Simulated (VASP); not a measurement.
# Te2Mo (P6_3/mmc) in VASP: single point with PBEsol

Aim: the single point of Te2Mo with PBEsol.

Everything below comes from runs of VASP 6.6.1. Logs are shortened: lines on timing, memory, paths and dates and some standing lists are left out, and cuts for length are marked.

## 1. The cell of the first run

Symmetry: P6_3/mmc, No. 194, hexagonal system. Conventional cell: a = 3.494 Å, b = 3.494 Å, c = 14.006 Å, α = 90.00°, β = 90.00°, γ = 120.00°. Within 3.7 Å of Te (site symmetry 3m) lie 3 Mo at 2.71 Å and 7 Te at 3.49 to 3.61 Å. Mo (site symmetry -6m2) has 6 Te at 2.71 Å and 6 Mo at 3.49 Å within 3.6 Å.

## 2. Single point, PBEsol

File INCAR:

```
PREC = Accurate ; ENCUT = 500
EDIFF = 1E-6 ; ISMEAR = 0
SIGMA = 0.02 ; LREAL = F
LASPH = T ; NELM = 120
ALGO = Normal ; ISIF = 2
LWAVE = F ; LCHARG = F
GGA = PS ; NBANDS = 35
GGA_COMPAT = F
```

File KPOINTS:

```
Automatic mesh
0
Gamma
  12 12 2
```

File POSCAR:

```
Te2Mo
1.0
    3.4941840767      0.0000000000      0.0000000000
   -1.7470920384      3.0260521759      0.0000000000
    0.0000000000      0.0000000000     14.0056277561
Te Mo
4 2
Direct
    0.3333333333      0.6666666667      0.6211204791
    0.6666666667      0.3333333333      0.1211204791
    0.6666666667      0.3333333333      0.3788795209
    0.3333333333      0.6666666667      0.8788795209
    0.3333333333      0.6666666667      0.2500000000
    0.6666666667      0.3333333333      0.7500000000
```

Potentials or basis: VASP PAW PBE potentials, release 64 (Te, Mo_sv).

Started as:

```bash
> cat potpaw_PBE.64/Te/POTCAR potpaw_PBE.64/Mo_sv/POTCAR > POTCAR
> mpirun -np 1 vasp_std > vasp.out
```

OUTCAR:

```text
PREC = Accurate
   ENCUT = 500
   EDIFF = 1E-6
   ISMEAR = 0
   LREAL = F
   LASPH = T
   NELM = 120
   ISIF = 2
   GGA = PS

 ion  position               nearest neighbor table
   1  0.333  0.667  0.621-   6 2.71   6 2.71   6 2.71   4 3.61
   2  0.667  0.333  0.121-   5 2.71   5 2.71   5 2.71   3 3.61
   3  0.667  0.333  0.379-   5 2.71   5 2.71   5 2.71   2 3.61
   4  0.333  0.667  0.879-   6 2.71   6 2.71   6 2.71   1 3.61
   5  0.333  0.667  0.250-   2 2.71   3 2.71   2 2.71   3 2.71   2 2.71   3 2.71
   6  0.667  0.333  0.750-   1 2.71   4 2.71   1 2.71   4 2.71   1 2.71   4 2.71

  LATTYP: Found a hexagonal cell.
 ALAT       =     3.4941840767
 C/A-ratio  =     4.0082684394

  Lattice vectors:

 A1 = (   3.4941840767,   0.0000000000,   0.0000000000)
 A2 = (  -1.7470920384,   3.0260521759,   0.0000000000)
 A3 = (   0.0000000000,   0.0000000000,  14.0056277561)

Analysis of symmetry for initial positions (statically):
=====================================================================
 Subroutine PRICEL returns:
 Original cell was already a primitive cell.

 Routine SETGRP: Setting up the symmetry group for a
 hexagonal supercell.

 Subroutine GETGRP returns: Found 24 space group operations
 (whereof 12 operations were pure point group operations)
 out of a pool of 24 trial point group operations.

The static configuration has the point symmetry D_3d.
 The point group associated with its full space group is D_6h.

Analysis of symmetry for dynamics (positions and initial velocities):
=====================================================================
 Subroutine PRICEL returns:
 Original cell was already a primitive cell.

 Routine SETGRP: Setting up the symmetry group for a
 hexagonal supercell.

 Subroutine GETGRP returns: Found 24 space group operations
 (whereof 12 operations were pure point group operations)
 out of a pool of 24 trial point group operations.

The dynamic configuration has the point symmetry D_3d.
 The point group associated with its full space group is D_6h.

 Subroutine INISYM returns: Found 24 space group operations
 (whereof 12 operations are pure point group operations),
 and found     1 'primitive' translations

----------------------------------------------------------------------------------------

                                     Primitive cell

  volume of cell :     148.0897

  direct lattice vectors                    reciprocal lattice vectors
     3.494184077  0.000000000  0.000000000     0.286189845  0.165231784  0.000000000
    -1.747092038  3.026052176  0.000000000     0.000000000  0.330463568  0.000000000
     0.000000000  0.000000000 14.005627756     0.000000000  0.000000000  0.071399870

  length of vectors
     3.494184077  3.494184077 14.005627756     0.330463568  0.330463568  0.071399870

  position of ions in fractional coordinates (direct lattice)
     0.333333333  0.666666667  0.621120479
     0.666666667  0.333333333  0.121120479
     0.666666667  0.333333333  0.378879521
     0.333333333  0.666666667  0.878879521
     0.333333333  0.666666667  0.250000000
     0.666666667  0.333333333  0.750000000

  ion indices of the primitive-cell ions
   primitive index   ion index
                 1           1
                 2           2
                 3           3
                 4           4
                 5           5
                 6           6

----------------------------------------------------------------------------------------

 KPOINTS: Automatic mesh

Automatic generation of k-mesh.
 Grid dimensions read from file:
 generate k-points for:   12   12    2

 Generating k-lattice:

  Cartesian coordinates                     Fractional coordinates (reciprocal lattice)
     0.023849154  0.013769315  0.000000000     0.083333333  0.000000000  0.000000000
     0.000000000  0.027538631  0.000000000     0.000000000  0.083333333  0.000000000
     0.000000000  0.000000000  0.035699935     0.000000000  0.000000000  0.500000000

  Length of vectors
     0.027538631  0.027538631  0.035699935

  Shift w.r.t. Gamma in fractional coordinates (k-lattice)
     0.000000000  0.000000000  0.000000000

 Subroutine IBZKPT returns following result:
 ===========================================

 Found     38 irreducible k-points:

 Following reciprocal coordinates:
            Coordinates               Weight
  0.000000  0.000000  0.000000      1.000000
  0.083333  0.000000  0.000000      6.000000
  0.166667  0.000000  0.000000      6.000000
  0.250000  0.000000  0.000000      6.000000
  0.333333  0.000000  0.000000      6.000000
  0.416667  0.000000  0.000000      6.000000
[... 16 lines left out ...]
  0.250000  0.000000  0.500000      6.000000
  0.333333  0.000000  0.500000      6.000000
 [... further k-points ...]
   k-points           NKPTS =     38   k-points in BZ     NKDIM =     38   number of bands    NBANDS=     35
   number of dos      NEDOS =    301   number of ions     NIONS =      6
   total plane-waves  NPLWV =  84672
   dimension x,y,z NGX =    28 NGY =   28 NGZ =  108
   dimension x,y,z NGXF=    56 NGYF=   56 NGZF=  216
   ions per type =               4   2
   NGX,Y,Z   is equivalent  to a cutoff of  13.32, 13.32, 12.82 a.u.
   NGXF,Y,Z  is equivalent  to a cutoff of  26.64, 26.64, 25.64 a.u.
 SYSTEM =  unknown system
   PREC   = accura    normal or accurate (medium, high low for compatibility)
   ISTART =      0    job   : 0-new  1-cont  2-samecut
   ICHARG =      2    charge: 1-file 2-atom 10-const
   ISPIN  =      1    spin polarized calculation?
   LNONCOLLINEAR =      F non collinear calculations
   LSORBIT =      F    spin-orbit coupling
   LASPH  =      T    aspherical Exc in radial PAW
   ENCUT  =  500.0 eV  36.75 Ry    6.06 a.u.   6.37  6.37 25.54*2*pi/ulx,y,z
   NELM   =    120;   NELMIN=  2; NELMDL= -5     # of ELM steps
   EDIFF  = 0.1E-05   stopping-criterion for ELM
   LREAL  =      F    real-space projection
   EDIFFG = 0.1E-04   stopping-criterion for IOM
   NSW    =      0    number of steps for IOM
   IBRION =     -1    ionic relax: 0-MD 1-quasi-New 2-CG
   NFREE  =      0    steps in history (QN), initial steepest desc. (CG)
   ISIF   =      2    stress and relaxation
   ISYM   =      2    0-nonsym 1-usesym 2-fastsym
   POTIM  = 0.5000    time-step for ionic-motion
   TEBEG  =    0.0;   TEEND  =   0.0 temperature during run
   PSTRESS=    0.0 pullay stress
   NELECT =      52.0000    total number of electrons
   NUPDOWN=      -1.0000    fix difference up-down
   EMIN   =  10.00;   EMAX   =-10.00  energy-range for DOS
   EFERMI =   0.00;   METHOD = LEGACY
   ISMEAR =     0;   SIGMA  =   0.02  broadening in eV -4-tet -1-fermi 0-gaus
   EFERMI_NEDOS =   21; number of points for ismear=-14 and -15
   IALGO  =     38    algorithm
   IMIX   =      4    mixing-type and parameters
     AMIX     =   0.40;   BMIX     =  1.00
     AMIX_MAG =   1.60;   BMIX_MAG =  1.00
  volume/ion in A,a.u.               =      24.68       166.56
  Fermi-wavevector in a.u.,A,eV,Ry     =   1.154962  2.182562 18.149317  1.333937
  Thomas-Fermi vector in A             =   2.291594
   LORBIT       =      0    0 simple, 1 ext, 2 COOP (PROOUT), +10 PAW based schemes
   GGA     = PS    functional components
   LHFCALC =     F    Hartree Fock is set to
   AEXX    =    0.0000 exact exchange contribution
   IVDW    =     0    specifies the selected vdW correction
   LEPSILON=     F    determine dielectric tensor
   LRPA    =     F    only Hartree local field effects (RPA)
 non-spin polarized calculation
 Gauss-broadening in eV      SIGMA  =   0.02
  energy-cutoff  :      500.00
  volume of cell :      148.09
 maximum number of plane-waves:      3789
 NGX is ok and might be reduce to    28

 number of electron      51.9999995 magnetization

 Free energy of the ion-electron system (eV)
  ---------------------------------------------------
  ext. energy  EPLUGINS =         0.00000000
  ---------------------------------------------------
  free energy    TOTEN  =       -39.39526417 eV

  energy without entropy =      -39.39526417  energy(sigma->0) =      -39.39526417

 E-fermi :   8.2743     XC(G=0): -10.6330

 val. band max:        8.1196569006   @ k =   0.0000   0.0000   0.0000
 cond. band min:       8.8850667903   @ k =   0.2500   0.1667   0.0000
 fundamental gap:      0.7654098898
 Fermi energy:         8.2742573400

 k-point     1 :       0.0000    0.0000    0.0000
  band No.  band energies     occupation
      1     -52.5516      2.00000
      2     -52.5515      2.00000
      3     -26.7627      2.00000
      4     -26.7627      2.00000
      5     -26.6137      2.00000
      6     -26.6137      2.00000
[... 27 lines left out ...]
     34      11.6416      0.00000
     35      13.8807      0.00000

 k-point     2 :       0.0833    0.0000    0.0000
  band No.  band energies     occupation
      1     -52.5508      2.00000
      2     -52.5508      2.00000
      3     -26.7606      2.00000
      4     -26.7605      2.00000
      5     -26.6233      2.00000
      6     -26.6233      2.00000
[... 27 lines left out ...]
     34      11.4413      0.00000
     35      14.3198      0.00000

 k-point     3 :       0.1667    0.0000    0.0000
  band No.  band energies     occupation
      1     -52.5488      2.00000
      2     -52.5488      2.00000
      3     -26.7547      2.00000
      4     -26.7547      2.00000
      5     -26.6496      2.00000
      6     -26.6496      2.00000
[... 27 lines left out ...]
     34      11.6385      0.00000
     35      14.5112      0.00000
[... 723 lines left out ...]
 k-point    23 :       0.2500    0.0000    0.5000
  band No.  band energies     occupation
      1     -52.5461      2.00000
      2     -52.5461      2.00000
      3     -26.7467      2.00000
      4     -26.7467      2.00000
      5     -26.6852      2.00000
      6     -26.6852      2.00000
[... 27 lines left out ...]
     34      11.6500      0.00000
     35      14.2626      0.00000

 k-point    24 :       0.3333    0.0000    0.5000
  band No.  band energies     occupation
      1     -52.5433      2.00000
      2     -52.5433      2.00000
      3     -26.7388      2.00000
      4     -26.7388      2.00000
      5     -26.7205      2.00000
      6     -26.7205      2.00000
[... 27 lines left out ...]
     34      11.7264      0.00000
     35      13.3520      0.00000

 [... further k-points ...]

------------------------ aborting loop because EDIFF is reached ----------------------------------------

  FORCE on cell =-STRESS in cart. coord.  units (eV):
  Direction    XX          YY          ZZ          XY          YZ          ZX
  --------------------------------------------------------------------------------------
  -------------------------------------------------------------------------------------
  Total        0.0859627      0.0859627      0.2114332     -0.0000000      0.0000000      0.0000000
  in kB        0.9300279      0.9300279      2.2874888     -0.0000000      0.0000000      0.0000000
  external PRESSURE =       1.3825149 kB  Pullay stress =       0.0000000 kB

 VOLUME and BASIS-vectors are now :
 -----------------------------------------------------------------------------
  energy-cutoff  :      500.00
  volume of cell :      148.09
      direct lattice vectors                 reciprocal lattice vectors
     3.494184077  0.000000000  0.000000000     0.286189845  0.165231784  0.000000000
    -1.747092038  3.026052176  0.000000000     0.000000000  0.330463568  0.000000000
     0.000000000  0.000000000 14.005627756     0.000000000  0.000000000  0.071399870

 POSITION                                       TOTAL-FORCE (eV/Angst)
 -----------------------------------------------------------------------------------
     -0.00000      2.01737      8.69918         0.000000     -0.000000     -0.032871
      1.74709      1.00868      1.69637         0.000000      0.000000     -0.032871
      1.74709      1.00868      5.30645         0.000000      0.000000      0.032871
     -0.00000      2.01737     12.30926         0.000000      0.000000      0.032871
     -0.00000      2.01737      3.50141         0.000000     -0.000000      0.000000
      1.74709      1.00868     10.50422        -0.000000      0.000000      0.000000
 -----------------------------------------------------------------------------------
    total drift:                               -0.000000      0.000000     -0.000000

  FREE ENERGIE OF THE ION-ELECTRON SYSTEM (eV)
  ---------------------------------------------------
  free  energy   TOTEN  =       -39.3952641745 eV

  energy  without entropy=      -39.3952641745  energy(sigma->0) =      -39.39526417
```

Run time: 2.6 min. Hardware: 1 thread of Oxide Virtual Turin-like, shared host; peak memory 0.33 GiB.

Results:

* Free energy: -39.3953 eV
* Pressure: 0.1 GPa
* Largest force: 0.033 eV/Å
* Band gap on the k mesh: 0.77 eV (least direct gap 1.09 eV)

Forces in eV/Å, atoms in the order of the input:
```
Te   0.000  0.000 -0.033
Te   0.000  0.000 -0.033
Te   0.000  0.000  0.033
Te   0.000  0.000  0.033
Mo   0.000  0.000  0.000
Mo   0.000  0.000  0.000
```

Caveat: the PAW data sets were made with another functional, which shifts forces and pressure a little; spin-orbit coupling is left out, which moves the levels of the heavy elements; this functional lacks dispersion, which binds layers or chains, so the pressure and a relaxed spacing across them are unreliable. A k mesh can miss the band edges.
